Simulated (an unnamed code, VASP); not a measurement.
**Two plane-wave programs on Nb3C2**

```xyz
5
Lattice="4.1803 0.0000 0.0000 0.0000 4.1803 0.0000 0.0000 0.0000 4.1803" Properties=species:S:1:pos:R:3 pbc="T T T"
Nb    2.0902    0.0000    0.0000
Nb    0.0000    2.0902    0.0000
Nb    0.0000    0.0000    2.0902
C     0.0000    0.0000    0.0000
C     2.0902    2.0902    2.0902
```

Alike in both runs: task relaxation of cell and atoms; functional PBE; k mesh 10 × 10 × 10; occupations gaussian, width 0.1 eV; no spin polarisation.

|  | VASP | unnamed code |
| --- | --- | --- |
| version | VASP 6.6.1 | unnamed code |
| potentials or method | VASP PAW PBE potentials, release 64 (Nb_sv, C) | scalar-relativistic, plane waves, PAW |
| plane-wave cutoff (eV) | 600 | 420 |
| valence electrons in the cell | 47 | 47 |

```tsv
	VASP	unnamed code	unnamed code less VASP
gap on the k mesh at the Fermi level, each at its own relaxed structure (eV)	none	none	-
relaxed volume (Å³/atom)	14.54	14.57	+0.027
relaxed length of the cell vector where the two differ most in proportion (Å)	4.174	4.176	+0.0026
```

A gap of «none» marks a metal or a gap that the smearing closes.

Run times:

|  | VASP | unnamed code |
| --- | --- | --- |
| wall time | not given | 25 s |
| run on | 1 core | 1 thread |
| processor | Intel Xeon 6975P-C (Granite Rapids) | Intel Xeon Platinum 8488C (Sapphire Rapids) |
| launch command | `mpirun -np 1 vasp_std > vasp.out` | `dft run input.yaml --threads 1 --pin off --max-ram 2560MiB --backend cpu --events-out ev --progress --plain --runs-dir out` |

Each run was timed once on a shared host, so it is rough. The unnamed code's time covers its whole relaxation, of 4 steps. The unnamed code was a development build.
